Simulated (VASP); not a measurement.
# ZnSi11N15 (a cell with a defect) in VASP: a series of runs

The runs below take ZnSi11N15 (a cell with a defect) through single point, with PBE.

Program: VASP 6.6.1. These are calculated values, not measurements. Logs are shortened: lines on timing, memory, paths and dates and some standing lists are left out, and cuts for length are marked.

### 1 The cell of the first run

The cell holds a defect, 27 atoms: a = 7.663 Å, b = 7.663 Å, c = 5.852 Å, α = 90.00°, β = 90.00°, γ = 120.00°.

### 2 Single point, PBE, collinear spin

INCAR reads:

```
  PREC = Accurate
  ENCUT = 520
  EDIFF = 1E-6
  ISMEAR = -1
  SIGMA = 0.01
  LREAL = F
  LASPH = T
  NELM = 200
  ALGO = Normal
  ISIF = 2
  LWAVE = F
  LCHARG = F
  ISPIN = 2
  MAGMOM = 0 0 0 0 0 0 0 0 0 0 0 0 0.02 0 0.01 0 0.04 0 0.06 0 0.01 0.46 0 0.04 0 0.06 0.05
  LORBIT = 11
  NUPDOWN = 1.0
  GGA = PE
  NBANDS = 88
  GGA_COMPAT = F
```

KPOINTS reads:

```
Automatic mesh
0
Gamma
  1 1 1
```

POSCAR reads:

```
ZnSi11N15
1.0
    7.6633883300      0.0000000000      0.0000000000
   -3.8316941700      6.6366889800      0.0000000000
    0.0000000000      0.0000000000      5.8522780000
Si N Zn
11 15 1
Direct
    0.2224965525      0.8183086500      0.3655055348
    0.3814854540      0.2236841299      0.1227684331
    0.8102454089      0.5721795931      0.1166658522
    0.1573222474      0.4005271315      0.3730870270
    0.5838384563      0.7554242809      0.3670502324
    0.7703724699      0.1685613117      0.1277820363
    0.2574933152      0.8505055785      0.8349519623
    0.8820769780      0.6898025527      0.6214598828
    0.1638852203      0.4167365697      0.8775991161
    0.5897198712      0.7539010816      0.8831437946
    0.7663645237      0.1334031175      0.6373548898
    0.3272326866      0.6627658782      0.3754474753
    0.6480528660      0.3130765968      0.1284657017
    0.9582353967      0.6694529476      0.3631476495
    0.2928171348      0.9631688360      0.1112864085
    0.6460935911      0.6679113656      0.1279667507
    0.2794378167      0.2672106536      0.3591965385
    0.0186274268      0.3665984661      0.1253255570
    0.7195051776      0.0197128418      0.3694363118
    0.3374534444      0.6766241440      0.8569681755
    0.9658601422      0.6712984462      0.8733489762
    0.5313369521      1.1071798034      0.6824079444
    0.6677691697      0.7000870485      0.6216351991
    0.3140865021      0.3146049192      0.8948578656
    0.0135575936      0.3323360499      0.6272940212
    0.7516478340      0.0158074305      0.8988486193
    0.4061842578      0.2554237520      0.6249494641
```

Potentials or basis: VASP PAW PBE potentials, release 64 (Si, N, Zn).

Launch:

```
$ cat potpaw_PBE.64/Si/POTCAR potpaw_PBE.64/N/POTCAR potpaw_PBE.64/Zn/POTCAR > POTCAR
$ mpirun -np 1 vasp_gam > vasp.out
```

OUTCAR:

```text
PREC = Accurate
   ENCUT = 520
   EDIFF = 1E-6
   ISMEAR = -1
   LREAL = F
   LASPH = T
   NELM = 200
   ISIF = 2
   ISPIN = 2
   LORBIT = 11
   NUPDOWN = 1.0
   GGA = PE

 ion  position               nearest neighbor table
   1  0.222  0.818  0.366-  12 1.74  14 1.76  15 1.77   8 2.73   7 2.76   4 2.98   5 3.04   2 3.06
                             3 3.11   7 3.12
   2  0.381  0.224  0.123-  24 1.70  17 1.70  15 1.76  13 1.80  27 2.92  27 2.95   3 3.03   7 3.03
                             4 3.04   1 3.06   9 3.08
   3  0.810  0.572  0.117-  13 1.74  16 1.75  14 1.75  21 1.77   6 2.95  10 3.00   8 3.00   2 3.03
                             8 3.06   5 3.09   1 3.11
   4  0.157  0.401  0.373-  17 1.70  18 1.74  12 1.77  25 1.77   9 2.90   9 2.95   6 2.96   1 2.98
                            27 3.03   5 3.03   2 3.04  11 3.07
   5  0.584  0.755  0.367-  16 1.72  12 1.73  19 1.75  23 1.76  10 2.83  11 2.97   8 2.97  10 3.02
                             4 3.03   1 3.04   6 3.08   3 3.09
   6  0.770  0.169  0.128-  19 1.73  26 1.74  18 1.74  13 1.77  11 2.88   3 2.95   4 2.96  11 2.99
                             9 3.02   5 3.08  10 3.11
   7  0.257  0.851  0.835-  20 1.73  15 1.79  21 1.97  22 2.22   1 2.76   8 2.79  27 2.98  10 3.00
                             2 3.03   9 3.04   1 3.12
   8  0.882  0.690  0.621-  21 1.64  14 1.66  23 1.68   1 2.73   7 2.79  10 2.95   5 2.97   3 3.00
                             3 3.06
   9  0.164  0.417  0.878-  24 1.69  18 1.75  20 1.76  25 1.77   4 2.90   4 2.95  10 2.98   6 3.02
[... 7 lines left out ...]
  14  0.958  0.669  0.363-   8 1.66   3 1.75   1 1.76
  15  0.293  0.963  0.111-   2 1.76   1 1.77   7 1.79
  16  0.646  0.668  0.128-   5 1.72  10 1.72   3 1.75
  17  0.279  0.267  0.359-   4 1.70   2 1.70  27 1.86
  18  0.019  0.367  0.125-   4 1.74   6 1.74   9 1.75
  19  0.720  0.020  0.369-   6 1.73  11 1.74   5 1.75
  20  0.337  0.677  0.857-  10 1.72   7 1.73   9 1.76
  21  0.966  0.671  0.873-   8 1.64   3 1.77   7 1.97
  22  0.531  0.107  0.682-  11 1.73  27 1.85   7 2.22
  23  0.668  0.700  0.622-   8 1.68   5 1.76  10 1.77
  24  0.314  0.315  0.895-   9 1.69   2 1.70  27 1.88
  25  0.014  0.332  0.627-  11 1.74   4 1.77   9 1.77
  26  0.752  0.016  0.899-   6 1.74  11 1.75  10 1.76
  27  0.406  0.255  0.625-  22 1.85  17 1.86  24 1.88   2 2.92   2 2.95   7 2.98   4 3.03   9 3.08

  LATTYP: Found a hexagonal cell.
 ALAT       =     7.6633883300
 C/A-ratio  =     0.7636671597

  Lattice vectors:

 A1 = (   7.6633883300,   0.0000000000,   0.0000000000)
 A2 = (  -3.8316941700,   6.6366889800,   0.0000000000)
 A3 = (   0.0000000000,   0.0000000000,   5.8522780000)

Analysis of symmetry for initial positions (statically):
=====================================================================
 Subroutine PRICEL returns:
 Original cell was already a primitive cell.

 Routine SETGRP: Setting up the symmetry group for a
 hexagonal supercell.

 Subroutine GETGRP returns: Found  1 space group operations
 (whereof  1 operations were pure point group operations)
 out of a pool of 24 trial point group operations.

The static configuration has the point symmetry C_1 .

Analysis of symmetry for dynamics (positions and initial velocities):
=====================================================================
 Subroutine PRICEL returns:
 Original cell was already a primitive cell.

 Routine SETGRP: Setting up the symmetry group for a
 hexagonal supercell.

 Subroutine GETGRP returns: Found  1 space group operations
 (whereof  1 operations were pure point group operations)
 out of a pool of 24 trial point group operations.

The dynamic configuration has the point symmetry C_1 .

Analysis of structural, dynamic, and magnetic symmetry:
=====================================================================
 Subroutine PRICEL returns:
 Original cell was already a primitive cell.

 Routine SETGRP: Setting up the symmetry group for a
 hexagonal supercell.

 Subroutine GETGRP returns: Found  1 space group operations
 (whereof  1 operations were pure point group operations)
 out of a pool of 24 trial point group operations.

The overall configuration has the point symmetry C_1 .
[... 108 lines left out ...]
   number of dos      NEDOS =    301   number of ions     NIONS =     27
   total plane-waves  NPLWV = 172800
   dimension x,y,z NGX =    60 NGY =   60 NGZ =   48
   dimension x,y,z NGXF=   120 NGYF=  120 NGZF=   96
   ions per type =              11  15   1
   NGX,Y,Z   is equivalent  to a cutoff of  13.02, 13.02, 13.64 a.u.
   NGXF,Y,Z  is equivalent  to a cutoff of  26.03, 26.03, 27.27 a.u.
 SYSTEM =  unknown system
   PREC   = accura    normal or accurate (medium, high low for compatibility)
   ISTART =      0    job   : 0-new  1-cont  2-samecut
   ICHARG =      2    charge: 1-file 2-atom 10-const
   ISPIN  =      2    spin polarized calculation?
   LNONCOLLINEAR =      F non collinear calculations
   LSORBIT =      F    spin-orbit coupling
   LASPH  =      T    aspherical Exc in radial PAW
   ENCUT  =  520.0 eV  38.22 Ry    6.18 a.u.  14.25 14.25 10.88*2*pi/ulx,y,z
   NELM   =    200;   NELMIN=  2; NELMDL= -5     # of ELM steps
   EDIFF  = 0.1E-05   stopping-criterion for ELM
   LREAL  =      F    real-space projection
   EDIFFG = 0.1E-04   stopping-criterion for IOM
   NSW    =      0    number of steps for IOM
   IBRION =     -1    ionic relax: 0-MD 1-quasi-New 2-CG
   NFREE  =      0    steps in history (QN), initial steepest desc. (CG)
   ISIF   =      2    stress and relaxation
   ISYM   =      2    0-nonsym 1-usesym 2-fastsym
   POTIM  = 0.5000    time-step for ionic-motion
   TEBEG  =    0.0;   TEEND  =   0.0 temperature during run
   PSTRESS=    0.0 pullay stress
   NELECT =     131.0000    total number of electrons
   NUPDOWN=       1.0000    fix difference up-down
   EMIN   =  10.00;   EMAX   =-10.00  energy-range for DOS
   EFERMI =   0.00;   METHOD = LEGACY
   ISMEAR =    -1;   SIGMA  =   0.01  broadening in eV -4-tet -1-fermi 0-gaus
   EFERMI_NEDOS =   21; number of points for ismear=-14 and -15
   IALGO  =     38    algorithm
   IMIX   =      4    mixing-type and parameters
     AMIX     =   0.40;   BMIX     =  1.00
     AMIX_MAG =   1.60;   BMIX_MAG =  1.00
  volume/ion in A,a.u.               =      11.02        74.39
  Fermi-wavevector in a.u.,A,eV,Ry     =   1.245278  2.353233 21.098777  1.550716
  Thomas-Fermi vector in A             =   2.379507
   LORBIT       =     11    0 simple, 1 ext, 2 COOP (PROOUT), +10 PAW based schemes
   GGA     = PE    functional components
   LHFCALC =     F    Hartree Fock is set to
   AEXX    =    0.0000 exact exchange contribution
   IVDW    =     0    specifies the selected vdW correction
   LEPSILON=     F    determine dielectric tensor
   LRPA    =     F    only Hartree local field effects (RPA)
 spin polarized calculation
  energy-cutoff  :      520.00
  volume of cell :      297.64
 maximum number of plane-waves:      3980
 NGX is ok and might be reduce to    60
   NGX = 29   NGY = 29   NGZ = 21

 number of electron     130.9999997 magnetization       1.0000041

 Free energy of the ion-electron system (eV)
  ---------------------------------------------------
  ext. energy  EPLUGINS =         0.00000000
  ---------------------------------------------------
  free energy    TOTEN  =      -202.53149786 eV

  energy without entropy =     -202.53149786  energy(sigma->0) =     -202.53149786

 E-fermi :   6.1099     XC(G=0): -10.6485

 val. band max:        5.9710111466   @ k =   0.0000   0.0000   0.0000
 cond. band min:       6.8540453222   @ k =   0.0000   0.0000   0.0000
 fundamental gap:      0.8830341756
 Fermi energy:         6.2954556890

 spin component 1

 k-point     1 :       0.0000    0.0000    0.0000
  band No.  band energies     occupation
      1     -12.0359      1.00000
      2     -10.8142      1.00000
      3     -10.5423      1.00000
      4      -9.9206      1.00000
      5      -9.7678      1.00000
      6      -9.6411      1.00000
[... 69 lines left out ...]
     76      11.9232      0.00000
     77      11.9674      0.00000
 Fermi energy:         6.1099167270

 spin component 2

 k-point     1 :       0.0000    0.0000    0.0000
  band No.  band energies     occupation
      1     -12.0092      1.00000
      2     -10.7765      1.00000
      3     -10.5254      1.00000
      4      -9.8847      1.00000
      5      -9.7428      1.00000
      6      -9.6234      1.00000
[... 69 lines left out ...]
     76      11.9558      0.00000
     77      12.0244      0.00000
 [bands above 77 left out]

------------------------ aborting loop because EDIFF is reached ----------------------------------------

  FORCE on cell =-STRESS in cart. coord.  units (eV):
  Direction    XX          YY          ZZ          XY          YZ          ZX
  --------------------------------------------------------------------------------------
  -------------------------------------------------------------------------------------
  Total        1.8870516      2.3196319     17.9954641     -5.5473018      3.6769476      4.1571817
  in kB       10.1577407     12.4862612     96.8671200    -29.8603660     19.7925056     22.3775398
  external PRESSURE =      39.8370406 kB  Pullay stress =       0.0000000 kB

 VOLUME and BASIS-vectors are now :
 -----------------------------------------------------------------------------
  energy-cutoff  :      520.00
  volume of cell :      297.64
      direct lattice vectors                 reciprocal lattice vectors
     7.663388330  0.000000000  0.000000000     0.130490582  0.075338772  0.000000000
    -3.831694170  6.636688980  0.000000000     0.000000000  0.150677545  0.000000000
     0.000000000  0.000000000  5.852278000     0.000000000  0.000000000  0.170873632

 POSITION                                       TOTAL-FORCE (eV/Angst)
 -----------------------------------------------------------------------------------
     -1.43043      5.43086      2.13904        -0.008263     -0.001243     -0.001296
      2.06638      1.48452      0.71848        -0.011104     -0.016737      0.001402
      4.01681      3.79738      0.68276         0.001419      0.027119      0.008491
     -0.32908      2.65817      2.18341        -0.004599      0.007666     -0.002737
      1.57963      5.01352      2.14808         0.008896     -0.005499      0.007002
      5.25779      1.11869      0.74782         0.014023     -0.007898      0.008587
[... 19 lines left out ...]
      5.69960      0.10491      5.26031        -0.019420      0.003385      0.000860
      2.13404      1.69517      3.65738        -0.001808      0.049854     -0.002006
 -----------------------------------------------------------------------------------
    total drift:                                0.000543      0.000815      0.000557

  FREE ENERGIE OF THE ION-ELECTRON SYSTEM (eV)
  ---------------------------------------------------
  free  energy   TOTEN  =      -202.5314978552 eV

  energy  without entropy=     -202.5314978552  energy(sigma->0) =     -202.53149786

 total charge

# of ion       s       p       d       tot
------------------------------------------
    1        0.703   0.889   0.000   1.591
    2        0.676   0.959   0.000   1.635
    3        0.676   0.928   0.000   1.604
    4        0.668   0.972   0.000   1.639
    5        0.667   0.970   0.000   1.637
    6        0.670   0.957   0.000   1.627
[... 19 lines left out ...]
   26        1.225   2.706   0.000   3.932
   27        0.580   0.683   9.852  11.116
--------------------------------------------------
tot         26.341  51.525   9.852  87.718

 magnetization (x)

# of ion       s       p       d       tot
------------------------------------------
    1        0.003  -0.001   0.000   0.002
    2       -0.001   0.000   0.000  -0.001
    3        0.001   0.001   0.000   0.001
    4       -0.000   0.000   0.000  -0.000
    5       -0.000  -0.000   0.000  -0.001
    6       -0.000  -0.001   0.000  -0.001
[... 19 lines left out ...]
   26        0.001   0.051   0.000   0.052
   27       -0.004  -0.003   0.052   0.045
--------------------------------------------------
tot          0.027   0.637   0.052   0.716
```

Run time: 2.8 min. Hardware: 1 thread of Intel Xeon 8481C, shared host; peak memory 0.52 GiB.

Results:

```yaml
Free_energy: -202.5315 eV
Pressure: 4.0 GPa
Largest_force: 0.094 eV/Å
Net_moment: 1.00 μB per cell
Site_moments: Si +0.00, -0.00, +0.01, -0.01 (each value once); N -0.00, +0.02, +0.00, +0.01, +0.03, +0.06, +0.44, +0.04, +0.05 (each value once); Zn +0.04 μB
Valence_electrons_inside_the_program's_atomic_spheres: Si 1.59, 1.64, 1.60, 1.63, 1.50, 1.71 (each value once); N 3.94, 3.89, 3.97, 3.88, 3.98, 3.91, 3.96, 3.90, 3.70, 3.95, 3.92, 3.93 (each value once); Zn 11.12
```

Forces in eV/Å, atoms in the order of the input:
```
Si  -0.008 -0.001 -0.001
Si  -0.011 -0.017  0.001
Si   0.001  0.027  0.008
Si  -0.005  0.008 -0.003
Si   0.009 -0.005  0.007
Si   0.014 -0.008  0.009
Si  -0.001  0.010 -0.001
Si  -0.030 -0.020 -0.007
Si   0.000  0.010  0.001
Si   0.008 -0.011 -0.008
Si   0.019  0.004 -0.010
N    0.012 -0.014  0.005
N   -0.009 -0.013 -0.005
N   -0.005  0.000  0.001
N   -0.005  0.032 -0.002
N    0.013  0.013 -0.002
N   -0.030  0.003 -0.079
N    0.009 -0.009  0.000
N   -0.004  0.004  0.004
N    0.011 -0.019 -0.005
N   -0.009 -0.004 -0.001
N    0.074 -0.055  0.017
N   -0.002  0.011  0.007
N   -0.030  0.009  0.068
N   -0.002 -0.007 -0.004
N   -0.019  0.003  0.001
Zn  -0.002  0.050 -0.002
```

Caveat: the k points lie up to 1.07 Å⁻¹ apart, too coarse for converged energies, forces and pressures; the total moment is fixed, so each spin has its own Fermi level and the state may be an excited one.

### 3 Single point, PBE

INCAR reads:

```
ALGO = Normal ; EDIFF = 1E-6
ENCUT = 520 ; GGA = PE
GGA_COMPAT = F ; ISIF = 2
ISMEAR = -1 ; LASPH = T
LCHARG = F ; LREAL = F
LWAVE = F ; NBANDS = 84
NELECT = 130.0 ; NELM = 120
PREC = Accurate ; SIGMA = 0.01
```

KPOINTS reads:

```
k-points
0
Gamma
  1 1 1
```

POSCAR reads:

```
ZnSi11N15
1.0
    7.6633883300      0.0000000000      0.0000000000
   -3.8316941700      6.6366889800      0.0000000000
    0.0000000000      0.0000000000      5.8522780000
Si N Zn
11 15 1
Direct
    0.2181799351      0.8055495451      0.3603190199
    0.3985251442      0.2228496637      0.1207034579
    0.8024463509      0.5811795959      0.1245941172
    0.1766085970      0.3964419926      0.3676993000
    0.5901286427      0.7773829640      0.3647283418
    0.7736711502      0.1902418130      0.1244875304
    0.2164754811      0.8044311565      0.8857056682
    0.9301548508      0.7400526073      0.6232897975
    0.1839367452      0.4028918726      0.8781883951
    0.5890225650      0.7735475816      0.8858661201
    0.8154679472      0.0901770285      0.6262592258
    0.3323290929      0.6607873040      0.3834814068
    0.6560338590      0.3271054816      0.1323542349
    0.9548560433      0.6608854739      0.3622118351
    0.3022258557      0.9569761026      0.1210222296
    0.6626064461      0.7020230085      0.1271676218
    0.3103887275      0.2805897841      0.3509667568
    0.0323821469      0.3457918204      0.1203251322
    0.7010197214      0.0390475832      0.3676652393
    0.3329239857      0.6646958317      0.8631703150
    0.9524564474      0.6600973481      0.8849631788
    0.2038803588      0.9046499330      0.6238425137
    0.7291846743      0.7938236615      0.6248639794
    0.3583469193      0.3295473831      0.8900518403
    0.0415419340      0.3041407149      0.6264491392
    0.6997773793      0.0367868891      0.8836426239
    0.3593668365      0.1980696323      0.6260749751
```

Potentials or basis: VASP PAW PBE potentials, release 64 (Si, N, Zn).

Launch:

```
$ cat potpaw_PBE.64/Si/POTCAR potpaw_PBE.64/N/POTCAR potpaw_PBE.64/Zn/POTCAR > POTCAR
$ mpirun -np 1 vasp_gam > vasp.out
```

Run time: 86 s. Hardware: 1 thread of Intel Xeon 8481C, shared host; peak memory 0.37 GiB.

It converged, with:

```yaml
Free_energy: -213.8251 eV
Largest_force: 0.101 eV/Å
```

Forces on the atoms (eV/Å):
```
Si  -0.010 -0.004  0.009
Si   0.014 -0.002  0.000
Si   0.006  0.010  0.001
Si  -0.019  0.011  0.014
Si   0.000  0.003  0.003
Si  -0.002 -0.010  0.000
Si  -0.004 -0.007 -0.012
Si  -0.004 -0.003 -0.002
Si  -0.027  0.016 -0.017
Si  -0.006  0.008 -0.002
Si  -0.006  0.022 -0.001
N   -0.007 -0.009 -0.003
N   -0.002 -0.012 -0.002
N   -0.009 -0.004 -0.027
N   -0.004  0.023 -0.002
N    0.022 -0.007  0.002
N   -0.004  0.020 -0.099
N   -0.004 -0.010  0.005
N    0.008  0.000 -0.012
N   -0.009 -0.007  0.003
N   -0.010 -0.004  0.029
N    0.025 -0.040  0.007
N    0.001 -0.008  0.001
N   -0.006  0.011  0.088
N    0.004  0.011  0.003
N    0.008  0.000  0.013
Zn   0.046 -0.008  0.002
```

Levels at points of the mesh, in eV from the Fermi level:
| k point | band 63 | band 64 | band 65 | band 66 | band 67 | band 68 |
| --- | --- | --- | --- | --- | --- | --- |
| (0.00, 0.00, 0.00) | -0.49 | -0.34 | -0.25 | 3.04 | 3.84 | 3.98 |

Caveat: the k points lie up to 1.07 Å⁻¹ apart, too coarse for converged energies, forces and pressures; the cell carries a net charge on a neutralising background, which shifts energy and pressure; the cell is charged against a uniform background, so pressure and absolute levels hang on convention.

(Continued in part 2 of 2.)
